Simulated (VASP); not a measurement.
# SiC in VASP: single point with PBE

Aim: the single point of SiC with PBE.

Everything below comes from runs of VASP 6.6.1. Logs are shortened: lines on timing, memory, paths and dates and some standing lists are left out, and cuts for length are marked.

## 1. The cell of the first run

The cell holds a slab with vacuum, 8 atoms: a = 6.218 Å, b = 6.218 Å, c = 20.000 Å, α = 90.00°, β = 90.00°, γ = 120.00°.

## 2. Single point, PBE

Contents of INCAR:

```
SYSTEM = SiC
PREC = Accurate ; ENCUT = 520
EDIFF = 1E-6 ; ISMEAR = 0
SIGMA = 0.04 ; LREAL = .FALSE.
LASPH = .TRUE. ; NELM = 120
ALGO = Normal ; ISIF = 2
LWAVE = .FALSE. ; LCHARG = .TRUE.
LDIPOL = .TRUE. ; IDIPOL = 3
DIPOL = 0.5 0.5 0.364 ; GGA = PE
LELF = .TRUE. ; LVHAR = .TRUE.
LVACPOTAV = .TRUE. ; NBANDS = 26
GGA_COMPAT = .FALSE. ; NELMDL = -8
```

Contents of KPOINTS:

```
Automatic mesh
0
G
  6 6 1
  0 0 0
```

Contents of POSCAR:

```
SiC
1.0
    6.2184635915      0.0000000000      0.0000000000
   -3.1092317958      5.3853474428      0.0000000000
    0.0000000000      0.0000000000     20.0000000000
Si C
4 4
Direct
    0.1666666667      0.3333333333      0.3639756816
    0.1670289922      0.8334812032      0.3639757384
    0.6668356344      0.3333121677      0.3637696201
    0.6668114313      0.8331181216      0.3639755822
    0.3335056794      0.1668712628      0.3636701726
    0.3335012525      0.6666436575      0.3637948505
    0.8332750284      0.1664211281      0.3636691688
    0.8337264466      0.6666424168      0.3636695409
```

Potentials or basis: VASP PAW PBE potentials, release 64 (Si, C).

Command:

```console
> cat potpaw_PBE.64/Si/POTCAR potpaw_PBE.64/C/POTCAR > POTCAR
> mpirun -np 1 vasp_std > vasp.out
```

OUTCAR:

```text
SYSTEM = SiC
   PREC = Accurate
   ENCUT = 520
   EDIFF = 1E-6
   ISMEAR = 0
   LREAL = .FALSE.
   LASPH = .TRUE.
   NELM = 120
   ISIF = 2
   GGA = PE
   NELMDL = -8

 ion  position               nearest neighbor table
   1  0.167  0.333  0.364-   5 1.79   6 1.79   7 1.80   3 3.11   4 3.11   2 3.11   2 3.11   4 3.11
                             3 3.11
   2  0.167  0.833  0.364-   8 1.79   6 1.79   5 1.80   3 3.11   4 3.11   1 3.11   1 3.11   4 3.11
                             3 3.11
   3  0.667  0.333  0.364-   5 1.80   8 1.80   7 1.80   4 3.11   2 3.11   1 3.11   1 3.11   2 3.11
                             4 3.11
   4  0.667  0.833  0.364-   7 1.79   6 1.79   8 1.80   3 3.11   2 3.11   1 3.11   1 3.11   2 3.11
                             3 3.11
   5  0.334  0.167  0.364-   1 1.79   3 1.80   2 1.80
   6  0.334  0.667  0.364-   2 1.79   4 1.79   1 1.79
   7  0.833  0.166  0.364-   4 1.79   3 1.80   1 1.80
   8  0.834  0.667  0.364-   2 1.79   3 1.80   4 1.80

  LATTYP: Found a hexagonal cell.
 ALAT       =     6.2184635915
 C/A-ratio  =     3.2162285275

  Lattice vectors:

 A1 = (   6.2184635915,   0.0000000000,   0.0000000000)
 A2 = (  -3.1092317958,   5.3853474428,   0.0000000000)
 A3 = (   0.0000000000,   0.0000000000,  20.0000000000)

Analysis of symmetry for initial positions (statically):
=====================================================================
 Subroutine PRICEL returns:
 Original cell was already a primitive cell.

 Routine SETGRP: Setting up the symmetry group for a
 hexagonal supercell.

 Subroutine GETGRP returns: Found  3 space group operations
 (whereof  1 operations were pure point group operations)
 out of a pool of 24 trial point group operations.

The static configuration has the point symmetry C_1 .
 The point group associated with its full space group is C_3 .

Analysis of symmetry for dynamics (positions and initial velocities):
=====================================================================
 Subroutine PRICEL returns:
 Original cell was already a primitive cell.

 Routine SETGRP: Setting up the symmetry group for a
 hexagonal supercell.

 Subroutine GETGRP returns: Found  3 space group operations
 (whereof  1 operations were pure point group operations)
 out of a pool of 24 trial point group operations.

The dynamic configuration has the point symmetry C_1 .
 The point group associated with its full space group is C_3 .

 Subroutine INISYM returns: Found  3 space group operations
 (whereof  1 operations are pure point group operations),
 and found     1 'primitive' translations

----------------------------------------------------------------------------------------

                                     Primitive cell

  volume of cell :     669.7717

  direct lattice vectors                    reciprocal lattice vectors
     6.218463591  0.000000000  0.000000000     0.160811426  0.092844520  0.000000000
    -3.109231796  5.385347443  0.000000000     0.000000000  0.185689041  0.000000000
     0.000000000  0.000000000 20.000000000     0.000000000  0.000000000  0.050000000

  length of vectors
     6.218463591  6.218463592 20.000000000     0.185689041  0.185689041  0.050000000

  position of ions in fractional coordinates (direct lattice)
     0.166666667  0.333333333  0.363975682
     0.167028992  0.833481203  0.363975738
     0.666835634  0.333312168  0.363769620
     0.666811431  0.833118122  0.363975582
     0.333505679  0.166871263  0.363670173
     0.333501252  0.666643658  0.363794850
     0.833275028  0.166421128  0.363669169
     0.833726447  0.666642417  0.363669541

  ion indices of the primitive-cell ions
   primitive index   ion index
                 1           1
                 2           2
                 3           3
                 4           4
                 5           5
                 6           6
                 7           7
                 8           8

----------------------------------------------------------------------------------------

 KPOINTS: Automatic mesh

Automatic generation of k-mesh.
 Grid dimensions read from file:
 generate k-points for:    6    6    1

 Generating k-lattice:

  Cartesian coordinates                     Fractional coordinates (reciprocal lattice)
     0.026801904  0.015474087  0.000000000     0.166666667  0.000000000  0.000000000
     0.000000000  0.030948173  0.000000000     0.000000000  0.166666667  0.000000000
     0.000000000  0.000000000  0.050000000     0.000000000  0.000000000  1.000000000

  Length of vectors
     0.030948173  0.030948173  0.050000000

  Shift w.r.t. Gamma in fractional coordinates (k-lattice)
     0.000000000  0.000000000  0.000000000

 Subroutine IBZKPT returns following result:
 ===========================================

 Found      8 irreducible k-points:

 Following reciprocal coordinates:
            Coordinates               Weight
  0.000000  0.000000  0.000000      1.000000
  0.166667  0.000000  0.000000      6.000000
  0.333333  0.000000  0.000000      6.000000
  0.500000  0.000000  0.000000      3.000000
  0.166667  0.166667  0.000000      6.000000
  0.333333  0.166667  0.000000      6.000000
 -0.333333  0.500000  0.000000      6.000000
  0.333333  0.333333  0.000000      2.000000
   k-points           NKPTS =      8   k-points in BZ     NKDIM =      8   number of bands    NBANDS=     26
   number of dos      NEDOS =    301   number of ions     NIONS =      8
   total plane-waves  NPLWV = 345600
   dimension x,y,z NGX =    48 NGY =   48 NGZ =  150
   dimension x,y,z NGXF=    96 NGYF=   96 NGZF=  300
   ions per type =               4   4
   NGX,Y,Z   is equivalent  to a cutoff of  12.83, 12.83, 12.47 a.u.
   NGXF,Y,Z  is equivalent  to a cutoff of  25.66, 25.66, 24.94 a.u.
 SYSTEM =  SiC
   PREC   = accura    normal or accurate (medium, high low for compatibility)
   ISTART =      0    job   : 0-new  1-cont  2-samecut
   ICHARG =      2    charge: 1-file 2-atom 10-const
   ISPIN  =      1    spin polarized calculation?
   LNONCOLLINEAR =      F non collinear calculations
   LSORBIT =      F    spin-orbit coupling
   LASPH  =      T    aspherical Exc in radial PAW
   ENCUT  =  520.0 eV  38.22 Ry    6.18 a.u.  11.56 11.56 37.19*2*pi/ulx,y,z
   NELM   =    120;   NELMIN=  2; NELMDL= -8     # of ELM steps
   EDIFF  = 0.1E-05   stopping-criterion for ELM
   LREAL  =      F    real-space projection
   EDIFFG = 0.1E-04   stopping-criterion for IOM
   NSW    =      0    number of steps for IOM
   IBRION =     -1    ionic relax: 0-MD 1-quasi-New 2-CG
   NFREE  =      0    steps in history (QN), initial steepest desc. (CG)
   ISIF   =      2    stress and relaxation
   ISYM   =      2    0-nonsym 1-usesym 2-fastsym
   POTIM  = 0.5000    time-step for ionic-motion
   TEBEG  =    0.0;   TEEND  =   0.0 temperature during run
   PSTRESS=    0.0 pullay stress
   NELECT =      32.0000    total number of electrons
   NUPDOWN=      -1.0000    fix difference up-down
   EMIN   =  10.00;   EMAX   =-10.00  energy-range for DOS
   EFERMI =   0.00;   METHOD = LEGACY
   ISMEAR =     0;   SIGMA  =   0.04  broadening in eV -4-tet -1-fermi 0-gaus
   EFERMI_NEDOS =   21; number of points for ismear=-14 and -15
   IALGO  =     38    algorithm
   IMIX   =      4    mixing-type and parameters
     AMIX     =   0.40;   BMIX     =  1.00
     AMIX_MAG =   1.60;   BMIX_MAG =  1.00
  volume/ion in A,a.u.               =      83.72       564.98
  Fermi-wavevector in a.u.,A,eV,Ry     =   0.594040  1.122573  4.801276  0.352884
  Thomas-Fermi vector in A             =   1.643470
   LORBIT       =      0    0 simple, 1 ext, 2 COOP (PROOUT), +10 PAW based schemes
   GGA     = PE    functional components
   LHFCALC =     F    Hartree Fock is set to
   AEXX    =    0.0000 exact exchange contribution
   IVDW    =     0    specifies the selected vdW correction
   LEPSILON=     F    determine dielectric tensor
   LRPA    =     F    only Hartree local field effects (RPA)
 non-spin polarized calculation
 Gauss-broadening in eV      SIGMA  =   0.04
  energy-cutoff  :      520.00
  volume of cell :      669.77
 maximum number of plane-waves:     18093
 NGX is ok and might be reduce to    48
   NGX = 23   NGY = 23   NGZ = 75

 number of electron      32.0000003 magnetization

 dipolmoment           0.000000      0.000000     -0.004118 electrons x Angstroem

 Free energy of the ion-electron system (eV)
  ---------------------------------------------------
  ext. energy  EPLUGINS =         0.00000000
  ---------------------------------------------------
  free energy    TOTEN  =       -56.20642689 eV

  energy without entropy =      -56.20642689  energy(sigma->0) =      -56.20642689

 E-fermi :  -3.1580     XC(G=0):  -2.1707

 val. band max:       -3.3929069598   @ k =   0.3333   0.3333   0.0000
 cond. band min:      -0.8835172964   @ k =   0.3333   0.3333   0.0000
 fundamental gap:      2.5093896634
 Fermi energy:        -3.1580039485

 k-point     1 :       0.0000    0.0000    0.0000
  band No.  band energies     occupation
      1     -17.0273      2.00000
      2     -14.1153      2.00000
      3     -14.1139      2.00000
      4     -14.1137      2.00000
      5     -11.2504      2.00000
      6     -11.2503      2.00000
[... 18 lines left out ...]
     25       1.6820      0.00000
     26       2.4050      0.00000

 k-point     2 :       0.1667    0.0000    0.0000
  band No.  band energies     occupation
      1     -16.9142      2.00000
      2     -14.5431      2.00000
      3     -14.1759      2.00000
      4     -14.1745      2.00000
      5     -11.0211      2.00000
      6     -11.0195      2.00000
[... 18 lines left out ...]
     25       1.8338      0.00000
[... 144 lines left out ...]
     25       2.5590      0.00000
     26       2.8910      0.00000

 k-point     8 :       0.3333    0.3333    0.0000
  band No.  band energies     occupation
      1     -15.7195      2.00000
      2     -15.7184      2.00000
      3     -15.7180      2.00000
      4     -13.5298      2.00000
      5     -10.6602      2.00000
      6      -9.0112      2.00000
[... 18 lines left out ...]
     25       3.0094      0.00000
     26       3.0096      0.00000

------------------------ aborting loop because EDIFF is reached ----------------------------------------

  FORCE on cell =-STRESS in cart. coord.  units (eV):
  Direction    XX          YY          ZZ          XY          YZ          ZX
  --------------------------------------------------------------------------------------
  -------------------------------------------------------------------------------------
  Total       -2.0116834     -2.0116834     -0.0255369      0.0000005      0.0000000     -0.0000000
  in kB       -4.8121969     -4.8121969     -0.0610875      0.0000012      0.0000000     -0.0000000
  external PRESSURE =      -3.2284938 kB  Pullay stress =       0.0000000 kB

 VOLUME and BASIS-vectors are now :
 -----------------------------------------------------------------------------
  energy-cutoff  :      520.00
  volume of cell :      669.77
      direct lattice vectors                 reciprocal lattice vectors
     6.218463591  0.000000000  0.000000000     0.160811426  0.092844520  0.000000000
    -3.109231796  5.385347443  0.000000000     0.000000000  0.185689041  0.000000000
     0.000000000  0.000000000 20.000000000     0.000000000  0.000000000  0.050000000

 POSITION                                       TOTAL-FORCE (eV/Angst)
 -----------------------------------------------------------------------------------
      0.00000      1.79512      7.27951        -0.001373     -0.005768     -0.032039
     -1.55282      4.48859      7.27951        -0.004308      0.004073     -0.032039
      3.11035      1.79500      7.27539        -0.000000     -0.000000     -0.005337
      1.55619      4.48663      7.27951         0.005682      0.001695     -0.032039
      1.55505      0.89866      7.27340         0.006890     -0.014686      0.025429
      0.00112      3.59011      7.27590        -0.000000     -0.000000      0.025166
      4.66425      0.89624      7.27338         0.009274      0.013310      0.025429
      3.11175      3.59010      7.27339        -0.016163      0.001376      0.025429
 -----------------------------------------------------------------------------------
    total drift:                                0.005951     -0.002124     -0.000399

  FREE ENERGIE OF THE ION-ELECTRON SYSTEM (eV)
  ---------------------------------------------------
  free  energy   TOTEN  =       -56.2064268894 eV

  energy  without entropy=      -56.2064268894  energy(sigma->0) =      -56.20642689

 vacuum level on the upper side and lower side of the slab         1.631         1.653
```

Wall time 9.8 min (1 thread of Oxide Virtual Turin-like, shared host); peak memory 0.67 GiB.

What came out:

```
Free energy            : -56.2064 eV
Largest force          : 0.033 eV/Å
Band gap on the k mesh : 2.51 eV
```

Forces on the atoms (eV/Å):
```
Si  -0.001 -0.006 -0.032
Si  -0.004  0.004 -0.032
Si   0.000  0.000 -0.005
Si   0.006  0.002 -0.032
C    0.007 -0.015  0.025
C    0.000  0.000  0.025
C    0.009  0.013  0.025
C   -0.016  0.001  0.025
```

Levels at points of the mesh, in eV from the valence-band top:
```csv
k point,band 13,band 14,band 15,band 16,band 17,band 18,band 19,band 20
"(0.00, 0.00, 0.00)",-1.35,-0.70,-0.69,-0.69,2.51,2.51,2.51,3.04
"(0.50, 0.00, 0.00)",-2.21,-2.21,-0.89,-0.89,3.36,3.36,4.10,4.10
```
